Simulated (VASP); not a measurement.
# Ag in VASP: single point with PBEsol

Aim: the single point of Ag with PBEsol.

Everything below comes from runs of VASP 6.6.1. Logs are shortened: lines on timing, memory, paths and dates and some standing lists are left out, and cuts for length are marked.

## 1. The cell of the first run

The cell holds a slab with vacuum, 4 atoms: a = 2.898 Å, b = 2.898 Å, c = 28.284 Å, α = 90.00°, β = 90.00°, γ = 120.00°.

## 2. Single point, PBEsol

INCAR reads:

```
PREC = Accurate ; ENCUT = 400
EDIFF = 1E-6 ; ISMEAR = 1
SIGMA = 0.1 ; LREAL = F
LASPH = T ; NELM = 120
ALGO = Normal ; ISIF = 2
LWAVE = F ; LCHARG = T
LDIPOL = T ; IDIPOL = 3
DIPOL = 0.5 0.5 0.656 ; GGA = PS
LELF = T ; LVHAR = T
LVACPOTAV = T ; NBANDS = 30
GGA_COMPAT = F ; NELMDL = -8
```

KPOINTS reads:

```
Automatic mesh
0
Gamma
  15 15 1
```

POSCAR reads:

```
Ag
1.0
    2.8980720096      0.0000000000      0.0000000000
   -1.4490360048      2.5098039823      0.0000000000
    0.0000000000      0.0000000000     28.2840442453
Ag
4
Direct
    0.3333333333      0.6666666667      0.5326366923
    0.0000000000      1.0000000000      0.6157364825
    0.6666666667      0.3333333333      0.6977730769
    0.3333333333      0.6666666667      0.7793530818
```

Potentials or basis: VASP PAW PBE potentials, release 64 (Ag).

The run is started by

```sh
$ cat potpaw_PBE.64/Ag/POTCAR > POTCAR
$ mpirun -np 1 vasp_std > vasp.out
```

OUTCAR:

```text
PREC = Accurate
   ENCUT = 400
   EDIFF = 1E-6
   ISMEAR = 1
   LREAL = F
   LASPH = T
   NELM = 120
   ISIF = 2
   GGA = PS
   NELMDL = -8

 ion  position               nearest neighbor table
   1  0.333  0.667  0.533-   2 2.89   2 2.89   2 2.89
   2  0.000  0.000  0.616-   3 2.86   3 2.86   3 2.86   1 2.89   1 2.89   1 2.89
   3  0.667  0.333  0.698-   4 2.85   4 2.85   4 2.85   2 2.86   2 2.86   2 2.86
   4  0.333  0.667  0.779-   3 2.85   3 2.85   3 2.85

  LATTYP: Found a hexagonal cell.
 ALAT       =     2.8980720096
 C/A-ratio  =     9.7596071290

  Lattice vectors:

 A1 = (   2.8980720096,   0.0000000000,   0.0000000000)
 A2 = (  -1.4490360048,   2.5098039823,   0.0000000000)
 A3 = (   0.0000000000,   0.0000000000,  28.2840442453)

Analysis of symmetry for initial positions (statically):
=====================================================================
 Subroutine PRICEL returns:
 Original cell was already a primitive cell.

 Routine SETGRP: Setting up the symmetry group for a
 hexagonal supercell.

 Subroutine GETGRP returns: Found  6 space group operations
 (whereof  6 operations were pure point group operations)
 out of a pool of 24 trial point group operations.

The static configuration has the point symmetry C_3v.

Analysis of symmetry for dynamics (positions and initial velocities):
=====================================================================
 Subroutine PRICEL returns:
 Original cell was already a primitive cell.

 Routine SETGRP: Setting up the symmetry group for a
 hexagonal supercell.

 Subroutine GETGRP returns: Found  6 space group operations
 (whereof  6 operations were pure point group operations)
 out of a pool of 24 trial point group operations.

The dynamic configuration has the point symmetry C_3v.

 Subroutine INISYM returns: Found  6 space group operations
 (whereof  6 operations are pure point group operations),
 and found     1 'primitive' translations

----------------------------------------------------------------------------------------

                                     Primitive cell

  volume of cell :     205.7266

  direct lattice vectors                    reciprocal lattice vectors
     2.898072010  0.000000000  0.000000000     0.345056988  0.199218745  0.000000000
    -1.449036005  2.509803982  0.000000000     0.000000000  0.398437490  0.000000000
     0.000000000  0.000000000 28.284044245     0.000000000  0.000000000  0.035355623

  length of vectors
     2.898072010  2.898072010 28.284044245     0.398437490  0.398437490  0.035355623

  position of ions in fractional coordinates (direct lattice)
     0.333333333  0.666666667  0.532636692
     0.000000000  0.000000000  0.615736482
     0.666666667  0.333333333  0.697773077
     0.333333333  0.666666667  0.779353082

  ion indices of the primitive-cell ions
   primitive index   ion index
                 1           1
                 2           2
                 3           3
                 4           4

----------------------------------------------------------------------------------------

 KPOINTS: Automatic mesh

Automatic generation of k-mesh.
 Grid dimensions read from file:
 generate k-points for:   15   15    1

 Generating k-lattice:

  Cartesian coordinates                     Fractional coordinates (reciprocal lattice)
     0.023003799  0.013281250  0.000000000     0.066666667 -0.000000000  0.000000000
     0.000000000  0.026562499  0.000000000     0.000000000  0.066666667  0.000000000
     0.000000000  0.000000000  0.035355623     0.000000000  0.000000000  1.000000000

  Length of vectors
     0.026562499  0.026562499  0.035355623

  Shift w.r.t. Gamma in fractional coordinates (k-lattice)
     0.000000000  0.000000000  0.000000000

 Subroutine IBZKPT returns following result:
 ===========================================

 Found     27 irreducible k-points:

 Following reciprocal coordinates:
            Coordinates               Weight
  0.000000  0.000000  0.000000      1.000000
  0.066667  0.000000  0.000000      6.000000
  0.133333  0.000000  0.000000      6.000000
  0.200000  0.000000  0.000000      6.000000
  0.266667  0.000000  0.000000      6.000000
  0.333333  0.000000  0.000000      6.000000
[... 16 lines left out ...]
  0.333333  0.200000  0.000000     12.000000
  0.400000  0.200000  0.000000      6.000000
 [... further k-points ...]
   k-points           NKPTS =     27   k-points in BZ     NKDIM =     27   number of bands    NBANDS=     30
   number of dos      NEDOS =    301   number of ions     NIONS =      4
   total plane-waves  NPLWV =  76800
   dimension x,y,z NGX =    20 NGY =   20 NGZ =  192
   dimension x,y,z NGXF=    40 NGYF=   40 NGZF=  384
   ions per type =               4
   NGX,Y,Z   is equivalent  to a cutoff of  11.47, 11.47, 11.29 a.u.
   NGXF,Y,Z  is equivalent  to a cutoff of  22.95, 22.95, 22.57 a.u.
 SYSTEM =  unknown system
   PREC   = accura    normal or accurate (medium, high low for compatibility)
   ISTART =      0    job   : 0-new  1-cont  2-samecut
   ICHARG =      2    charge: 1-file 2-atom 10-const
   ISPIN  =      1    spin polarized calculation?
   LNONCOLLINEAR =      F non collinear calculations
   LSORBIT =      F    spin-orbit coupling
   LASPH  =      T    aspherical Exc in radial PAW
   ENCUT  =  400.0 eV  29.40 Ry    5.42 a.u.   4.73  4.73 46.12*2*pi/ulx,y,z
   NELM   =    120;   NELMIN=  2; NELMDL= -8     # of ELM steps
   EDIFF  = 0.1E-05   stopping-criterion for ELM
   LREAL  =      F    real-space projection
   EDIFFG = 0.1E-04   stopping-criterion for IOM
   NSW    =      0    number of steps for IOM
   IBRION =     -1    ionic relax: 0-MD 1-quasi-New 2-CG
   NFREE  =      0    steps in history (QN), initial steepest desc. (CG)
   ISIF   =      2    stress and relaxation
   ISYM   =      2    0-nonsym 1-usesym 2-fastsym
   POTIM  = 0.5000    time-step for ionic-motion
   TEBEG  =    0.0;   TEEND  =   0.0 temperature during run
   PSTRESS=    0.0 pullay stress
   NELECT =      44.0000    total number of electrons
   NUPDOWN=      -1.0000    fix difference up-down
   EMIN   =  10.00;   EMAX   =-10.00  energy-range for DOS
   EFERMI =   0.00;   METHOD = LEGACY
   ISMEAR =     1;   SIGMA  =   0.10  broadening in eV -4-tet -1-fermi 0-gaus
   EFERMI_NEDOS =   21; number of points for ismear=-14 and -15
   IALGO  =     38    algorithm
   IMIX   =      4    mixing-type and parameters
     AMIX     =   0.40;   BMIX     =  1.00
     AMIX_MAG =   1.60;   BMIX_MAG =  1.00
  volume/ion in A,a.u.               =      51.43       347.08
  Fermi-wavevector in a.u.,A,eV,Ry     =   0.979029  1.850097 13.041154  0.958498
  Thomas-Fermi vector in A             =   2.109850
   LORBIT       =      0    0 simple, 1 ext, 2 COOP (PROOUT), +10 PAW based schemes
   GGA     = PS    functional components
   LHFCALC =     F    Hartree Fock is set to
   AEXX    =    0.0000 exact exchange contribution
   IVDW    =     0    specifies the selected vdW correction
   LEPSILON=     F    determine dielectric tensor
   LRPA    =     F    only Hartree local field effects (RPA)
 non-spin polarized calculation
 Methfessel and Paxton  Order N= 1 SIGMA  =   0.10
  energy-cutoff  :      400.00
  volume of cell :      205.73
 maximum number of plane-waves:      3765
 NGX is ok and might be reduce to    20

 dipolmoment           0.000000      0.000000      0.003290 electrons x Angstroem

 number of electron      43.9999999 magnetization

 dipolmoment           0.000000      0.000000     -0.000866 electrons x Angstroem

 Free energy of the ion-electron system (eV)
  ---------------------------------------------------
  ext. energy  EPLUGINS =         0.00000000
  ---------------------------------------------------
  free energy    TOTEN  =       -12.29697781 eV

  energy without entropy =      -12.29591660  energy(sigma->0) =      -12.29662408

 E-fermi :  -0.2260     XC(G=0):  -4.7067

 val. band max:       -0.3526495669   @ k =   0.4000   0.0667   0.0000
 cond. band min:      -0.2218519780   @ k =   0.2000   0.2000   0.0000
 fundamental gap:      0.1307975889
 Fermi energy:        -0.2259884597

 k-point     1 :       0.0000    0.0000    0.0000
  band No.  band energies     occupation
      1      -7.8497      2.00000
      2      -6.8934      2.00000
      3      -6.5566      2.00000
      4      -6.3615      2.00000
      5      -5.1332      2.00000
      6      -5.1332      2.00000
[... 22 lines left out ...]
     29       4.9835      0.00000
     30       6.1635      0.00000

 k-point     2 :       0.0667    0.0000    0.0000
  band No.  band energies     occupation
      1      -7.7299      2.00000
      2      -6.7882      2.00000
      3      -6.4705      2.00000
      4      -6.2710      2.00000
      5      -5.2051      2.00000
      6      -5.1629      2.00000
[... 22 lines left out ...]
     29       5.0756      0.00000
     30       6.2593      0.00000

 k-point     3 :       0.1333    0.0000    0.0000
  band No.  band energies     occupation
      1      -7.3907      2.00000
      2      -6.5146      2.00000
      3      -6.2412      2.00000
      4      -6.0410      2.00000
      5      -5.3855      2.00000
      6      -5.2596      2.00000
[... 22 lines left out ...]
     29       5.3551      0.00000
     30       6.5454      0.00000

 k-point     4 :       0.2000    0.0000    0.0000
  band No.  band energies     occupation
      1      -6.9186      2.00000
      2      -6.2551      2.00000
      3      -6.0180      2.00000
      4      -5.8054      2.00000
      5      -5.5408      2.00000
      6      -5.3559      2.00000
[... 616 lines left out ...]
     29       7.4564      0.00000
     30       8.0364      0.00000

 k-point    23 :       0.3333    0.2000    0.0000
  band No.  band energies     occupation
      1      -6.2741      2.00000
      2      -6.1389      2.00000
      3      -6.0594      2.00000
      4      -5.7551      2.00000
      5      -5.5707      2.00000
      6      -5.5321      2.00000
[... 22 lines left out ...]
     29       7.3611      0.00000
     30       8.0494      0.00000

 k-point    24 :       0.4000    0.2000    0.0000
  band No.  band energies     occupation
      1      -6.3086      2.00000
      2      -6.1408      2.00000
      3      -6.0865      2.00000
      4      -5.7527      2.00000
      5      -5.6273      2.00000
      6      -5.5482      2.00000
[... 22 lines left out ...]
     29       6.9546      0.00000
     30       7.7899      0.00000

 [... further k-points ...]

------------------------ aborting loop because EDIFF is reached ----------------------------------------

  FORCE on cell =-STRESS in cart. coord.  units (eV):
  Direction    XX          YY          ZZ          XY          YZ          ZX
  --------------------------------------------------------------------------------------
  -------------------------------------------------------------------------------------
  Total       -2.4015678     -2.4015678     -0.7923402      0.0000000      0.0000000      0.0000000
  in kB      -18.7031583    -18.7031583     -6.1706624      0.0000000      0.0000000      0.0000000
  external PRESSURE =     -14.5256597 kB  Pullay stress =       0.0000000 kB

 VOLUME and BASIS-vectors are now :
 -----------------------------------------------------------------------------
  energy-cutoff  :      400.00
  volume of cell :      205.73
      direct lattice vectors                 reciprocal lattice vectors
     2.898072010  0.000000000  0.000000000     0.345056988  0.199218745  0.000000000
    -1.449036005  2.509803982  0.000000000     0.000000000  0.398437490  0.000000000
     0.000000000  0.000000000 28.284044245     0.000000000  0.000000000  0.035355623

 POSITION                                       TOTAL-FORCE (eV/Angst)
 -----------------------------------------------------------------------------------
     -0.00000      1.67320     15.06512         0.000000      0.000000      0.185557
      0.00000      0.00000     17.41552        -0.000000      0.000000     -0.161038
      1.44904      0.83660     19.73584         0.000000     -0.000000      0.025581
     -0.00000      1.67320     22.04326         0.000000      0.000000     -0.050100
 -----------------------------------------------------------------------------------
    total drift:                                0.000000      0.000000     -0.000530

  FREE ENERGIE OF THE ION-ELECTRON SYSTEM (eV)
  ---------------------------------------------------
  free  energy   TOTEN  =       -12.2969778137 eV

  energy  without entropy=      -12.2959165994  energy(sigma->0) =      -12.29662408

 vacuum level on the upper side and lower side of the slab         4.269         4.290
```

Run time: 1.9 min. Hardware: 1 thread of Intel Xeon 8481C, shared host; peak memory 0.3 GiB.

What came out:

| Item | Value |
| --- | --- |
| Free energy | -12.2970 eV |
| Largest force | 0.186 eV/Å |
| Band gap on the k mesh | zero (bands 22 and 23 overlap by 6.39 eV) |

Forces in eV/Å, atoms in the order of the input:
```
Ag   0.000  0.000  0.186
Ag   0.000  0.000 -0.161
Ag   0.000  0.000  0.026
Ag   0.000  0.000 -0.050
```

Levels at points of the mesh, in eV from the Fermi level:
```
           k point  band 18  band 19  band 20  band 21  band 22  band 23  band 24  band 25  band 26  band 27
(0.00, 0.00, 0.00)    -3.68    -3.44    -3.29    -3.29    -3.07    -3.07    -1.00     0.21     4.15     4.31
```

Caveat: the PAW data sets were made with another functional, which shifts forces and pressure a little.

The gap in the log of VASP goes by the Fermi energy; the results here count the filled bands.